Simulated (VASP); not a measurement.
# Co (P6_3/mmc) in VASP: notebook, part 2 of 2

VASP 6.6.1. The steps go on from the part before.

### Step 3. Single point, PBE

The input, INCAR:

```
ALGO = Normal ; EDIFF = 1E-6
ENCUT = 600 ; GGA = PE
GGA_COMPAT = False ; ISIF = 2
ISMEAR = -1 ; LASPH = True
LCHARG = False ; LREAL = False
LWAVE = False ; NBANDS = 16
NELM = 120 ; PREC = Accurate
SIGMA = 0.6
```

The input, KPOINTS:

```
k-points
0
Gamma
  15 15 8
```

The input, POSCAR:

```
Co
1.0
    2.4583936733      0.0000000000      0.0000000000
   -1.2291968366      2.1290313736      0.0000000000
    0.0000000000      0.0000000000      3.9606917934
Co
2
Direct
    0.3333333333      0.6666666667      0.2500000000
    0.6666666667      0.3333333333      0.7500000000
```

Potentials or basis: VASP PAW PBE potentials, release 64 (Co).

Run with:

```sh
> cat potpaw_PBE.64/Co/POTCAR > POTCAR
> mpirun -np 1 vasp_std > vasp.out
```

OUTCAR:

```text
EDIFF = 1E-6
   ENCUT = 600
   GGA = PE
   ISIF = 2
   ISMEAR = -1
   LASPH = True
   LREAL = False
   NELM = 120
   PREC = Accurate

 ion  position               nearest neighbor table
   1  0.333  0.667  0.250-   2 2.44   2 2.44   2 2.44   2 2.44   2 2.44   2 2.44
   2  0.667  0.333  0.750-   1 2.44   1 2.44   1 2.44   1 2.44   1 2.44   1 2.44

  LATTYP: Found a hexagonal cell.
 ALAT       =     2.4583936733
 C/A-ratio  =     1.6110893208

  Lattice vectors:

 A1 = (   2.4583936733,   0.0000000000,   0.0000000000)
 A2 = (  -1.2291968366,   2.1290313736,   0.0000000000)
 A3 = (   0.0000000000,   0.0000000000,   3.9606917934)

Analysis of symmetry for initial positions (statically):
=====================================================================
 Subroutine PRICEL returns:
 Original cell was already a primitive cell.

 Routine SETGRP: Setting up the symmetry group for a
 hexagonal supercell.

 Subroutine GETGRP returns: Found 24 space group operations
 (whereof 12 operations were pure point group operations)
 out of a pool of 24 trial point group operations.

The static configuration has the point symmetry D_3d.
 The point group associated with its full space group is D_6h.

Analysis of symmetry for dynamics (positions and initial velocities):
=====================================================================
 Subroutine PRICEL returns:
 Original cell was already a primitive cell.

 Routine SETGRP: Setting up the symmetry group for a
 hexagonal supercell.

 Subroutine GETGRP returns: Found 24 space group operations
 (whereof 12 operations were pure point group operations)
 out of a pool of 24 trial point group operations.

The dynamic configuration has the point symmetry D_3d.
 The point group associated with its full space group is D_6h.

 Subroutine INISYM returns: Found 24 space group operations
 (whereof 12 operations are pure point group operations),
 and found     1 'primitive' translations

----------------------------------------------------------------------------------------

                                     Primitive cell

  volume of cell :      20.7302

  direct lattice vectors                    reciprocal lattice vectors
     2.458393673  0.000000000  0.000000000     0.406769677  0.234848582  0.000000000
    -1.229196837  2.129031374  0.000000000     0.000000000  0.469697165  0.000000000
     0.000000000  0.000000000  3.960691793     0.000000000  0.000000000  0.252481145

  length of vectors
     2.458393673  2.458393673  3.960691793     0.469697165  0.469697165  0.252481145

  position of ions in fractional coordinates (direct lattice)
     0.333333333  0.666666667  0.250000000
     0.666666667  0.333333333  0.750000000

  ion indices of the primitive-cell ions
   primitive index   ion index
                 1           1
                 2           2

----------------------------------------------------------------------------------------

 KPOINTS: k-points

Automatic generation of k-mesh.
 Grid dimensions read from file:
 generate k-points for:   15   15    8

 Generating k-lattice:

  Cartesian coordinates                     Fractional coordinates (reciprocal lattice)
     0.027117978  0.015656572  0.000000000     0.066666667  0.000000000  0.000000000
     0.000000000  0.031313144  0.000000000     0.000000000  0.066666667  0.000000000
     0.000000000  0.000000000  0.031560143     0.000000000  0.000000000  0.125000000

  Length of vectors
     0.031313144  0.031313144  0.031560143

  Shift w.r.t. Gamma in fractional coordinates (k-lattice)
     0.000000000  0.000000000  0.000000000

 Subroutine IBZKPT returns following result:
 ===========================================

 Found    135 irreducible k-points:

 Following reciprocal coordinates:
            Coordinates               Weight
  0.000000  0.000000  0.000000      1.000000
  0.066667 -0.000000  0.000000      6.000000
  0.133333 -0.000000  0.000000      6.000000
  0.200000 -0.000000  0.000000      6.000000
  0.266667 -0.000000  0.000000      6.000000
  0.333333 -0.000000  0.000000      6.000000
[... 16 lines left out ...]
  0.333333  0.200000  0.000000     12.000000
  0.400000  0.200000  0.000000      6.000000
 [... further k-points ...]
   k-points           NKPTS =    135   k-points in BZ     NKDIM =    135   number of bands    NBANDS=     16
   number of dos      NEDOS =    301   number of ions     NIONS =      2
   total plane-waves  NPLWV =  12800
   dimension x,y,z NGX =    20 NGY =   20 NGZ =   32
   dimension x,y,z NGXF=    40 NGYF=   40 NGZF=   64
   ions per type =               2
   NGX,Y,Z   is equivalent  to a cutoff of  13.52, 13.52, 13.43 a.u.
   NGXF,Y,Z  is equivalent  to a cutoff of  27.05, 27.05, 26.86 a.u.
 SYSTEM =  unknown system
   PREC   = accura    normal or accurate (medium, high low for compatibility)
   ISTART =      0    job   : 0-new  1-cont  2-samecut
   ICHARG =      2    charge: 1-file 2-atom 10-const
   ISPIN  =      1    spin polarized calculation?
   LNONCOLLINEAR =      F non collinear calculations
   LSORBIT =      F    spin-orbit coupling
   LASPH  =      T    aspherical Exc in radial PAW
   ENCUT  =  600.0 eV  44.10 Ry    6.64 a.u.   4.91  4.91  7.91*2*pi/ulx,y,z
   NELM   =    120;   NELMIN=  2; NELMDL= -5     # of ELM steps
   EDIFF  = 0.1E-05   stopping-criterion for ELM
   LREAL  =      F    real-space projection
   EDIFFG = 0.1E-04   stopping-criterion for IOM
   NSW    =      0    number of steps for IOM
   IBRION =     -1    ionic relax: 0-MD 1-quasi-New 2-CG
   NFREE  =      0    steps in history (QN), initial steepest desc. (CG)
   ISIF   =      2    stress and relaxation
   ISYM   =      2    0-nonsym 1-usesym 2-fastsym
   POTIM  = 0.5000    time-step for ionic-motion
   TEBEG  =    0.0;   TEEND  =   0.0 temperature during run
   PSTRESS=    0.0 pullay stress
   NELECT =      18.0000    total number of electrons
   NUPDOWN=      -1.0000    fix difference up-down
   EMIN   =  10.00;   EMAX   =-10.00  energy-range for DOS
   EFERMI =   0.00;   METHOD = LEGACY
   ISMEAR =    -1;   SIGMA  =   0.60  broadening in eV -4-tet -1-fermi 0-gaus
   EFERMI_NEDOS =   21; number of points for ismear=-14 and -15
   IALGO  =     38    algorithm
   IMIX   =      4    mixing-type and parameters
     AMIX     =   0.40;   BMIX     =  1.00
     AMIX_MAG =   1.60;   BMIX_MAG =  1.00
  volume/ion in A,a.u.               =      10.37        69.95
  Fermi-wavevector in a.u.,A,eV,Ry     =   1.561819  2.951411 33.188418  2.439280
  Thomas-Fermi vector in A             =   2.664829
   LORBIT       =      0    0 simple, 1 ext, 2 COOP (PROOUT), +10 PAW based schemes
   GGA     = PE    functional components
   LHFCALC =     F    Hartree Fock is set to
   AEXX    =    0.0000 exact exchange contribution
   IVDW    =     0    specifies the selected vdW correction
   LEPSILON=     F    determine dielectric tensor
   LRPA    =     F    only Hartree local field effects (RPA)
 non-spin polarized calculation
  energy-cutoff  :      600.00
  volume of cell :       20.73
 maximum number of plane-waves:       708
 NGX is ok and might be reduce to    20
   NGX =  9   NGY =  9   NGZ = 15

 number of electron      18.0000001 magnetization

 Free energy of the ion-electron system (eV)
  ---------------------------------------------------
  ext. energy  EPLUGINS =         0.00000000
  ---------------------------------------------------
  free energy    TOTEN  =       -15.83989565 eV

  energy without entropy =      -12.17340270  energy(sigma->0) =      -14.00664917

 E-fermi :  11.0403     XC(G=0): -13.6890

 val. band max:       11.0399772042   @ k =   0.3333  -0.0000   0.3750
 cond. band min:      11.0409995587   @ k =   0.2667   0.2000   0.1250
 fundamental gap:      0.0010223546
 Fermi energy:        11.0402521431

 k-point     1 :       0.0000    0.0000    0.0000
  band No.  band energies     occupation
      1       1.7385      2.00000
      2       6.0518      1.99951
      3       9.0642      1.92841
      4       9.0668      1.92810
      5       9.0668      1.92810
      6       9.4350      1.87112
[... 8 lines left out ...]
     15      36.4035      0.00000
     16      36.4236      0.00000
[... 419 lines left out ...]
 k-point    24 :       0.4000    0.2000    0.0000
  band No.  band energies     occupation
      1       6.9903      1.99766
      2       6.9981      1.99763
      3       7.0785      1.99729
      4       8.0063      1.98735
      5       8.7006      1.96029
      6       8.9331      1.94205
[... 8 lines left out ...]
     15      22.8855      0.00000
     16      24.8716      0.00000

 [... further k-points ...]
[... 5 lines left out ...]
  --------------------------------------------------------------------------------------
  -------------------------------------------------------------------------------------
  Total        1.8482056      1.8482056      2.1466972      0.0000000     -0.0000000      0.0000000
  in kB      142.8421326    142.8421326    165.9116320      0.0000000     -0.0000000      0.0000000
  external PRESSURE =     150.5319657 kB  Pullay stress =       0.0000000 kB

 VOLUME and BASIS-vectors are now :
 -----------------------------------------------------------------------------
  energy-cutoff  :      600.00
  volume of cell :       20.73
      direct lattice vectors                 reciprocal lattice vectors
     2.458393673  0.000000000  0.000000000     0.406769677  0.234848582  0.000000000
    -1.229196837  2.129031374  0.000000000     0.000000000  0.469697165  0.000000000
     0.000000000  0.000000000  3.960691793     0.000000000  0.000000000  0.252481145

 POSITION                                       TOTAL-FORCE (eV/Angst)
 -----------------------------------------------------------------------------------
     -0.00000      1.41935      0.99017        -0.000000     -0.000000      0.000000
      1.22920      0.70968      2.97052         0.000000      0.000000     -0.000000
 -----------------------------------------------------------------------------------
    total drift:                               -0.000000     -0.000000     -0.000000

  FREE ENERGIE OF THE ION-ELECTRON SYSTEM (eV)
  ---------------------------------------------------
  free  energy   TOTEN  =       -15.8398956452 eV

  energy  without entropy=      -12.1734027036  energy(sigma->0) =      -14.00664917
```

stdout:

```text
POSCAR found type information on POSCAR Co
 POSCAR found :  1 types and       2 ions
 scaLAPACK will be used
 LDA part: xc-table for (Slater+PW92), standard interpolation
 POSCAR, INCAR and KPOINTS ok, starting setup
 FFT: planning ... GRIDC
 FFT: planning ... GRID_SOFT
 FFT: planning ... GRID
 WAVECAR not read
 entering main loop
```

Wall time 32 s (1 thread of AMD EPYC 9R45 (Zen 5), shared host); peak memory 0.14 GiB.

Results:

```
Free energy            : -15.8399 eV
Pressure               : 15.1 GPa
Band gap on the k mesh : zero (band 9 reaches 11.34 eV, above the bottom of band 10 at 9.77 eV)
```

Stress tensor (GPa, compression positive):
```
14.28  0.00  0.00
 0.00 14.28  0.00
 0.00  0.00 16.59
```

Caveat: the run has no spin polarisation. Spin polarisation is off, so any magnetic state and its effect on volume and gap are missing.
